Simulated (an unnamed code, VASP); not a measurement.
## Ti3B: VASP beside the unnamed code

```
Ti B
1.0
    -1.87043    1.87043    3.71632
     1.87043   -1.87043    3.71632
     1.87043    1.87043   -3.71632
Ti B
3 1
Direct
  0.75000 0.25000 0.50000
  0.25000 0.75000 0.50000
  0.50000 0.50000 0.00000
  0.00000 0.00000 0.00000
```

Alike in both runs: task single point; functional PBEsol; k mesh 16 × 16 × 16; occupations gaussian, width 0.1 eV; no spin polarisation.

|  | VASP | unnamed code |
| --- | --- | --- |
| version | VASP 6.6.1 | unnamed code |
| potentials or method | VASP PAW PBE potentials, release 64 (Ti_sv, B) | scalar-relativistic, plane waves, PAW |
| plane-wave cutoff (eV) | 520 | 420 |
| valence electrons in the cell | 39 | 39 |

The unnamed code gave:

| Quantity | Value |
| --- | --- |
| gap on the k mesh at the Fermi level (eV) | none |
| pressure (GPa) | 1.0 |
| traceless stress, the component that is largest in VASP (GPa) | 8.27 |

Question: What did VASP give for the same quantities?

Answer: gap on the k mesh at the Fermi level (eV): none; pressure (GPa): 0.8; traceless stress, the component that is largest in VASP (GPa): 8.20.

VASP's potentials were made for PBE, not for PBEsol. A gap of «none» marks a metal or a gap that the smearing closes.
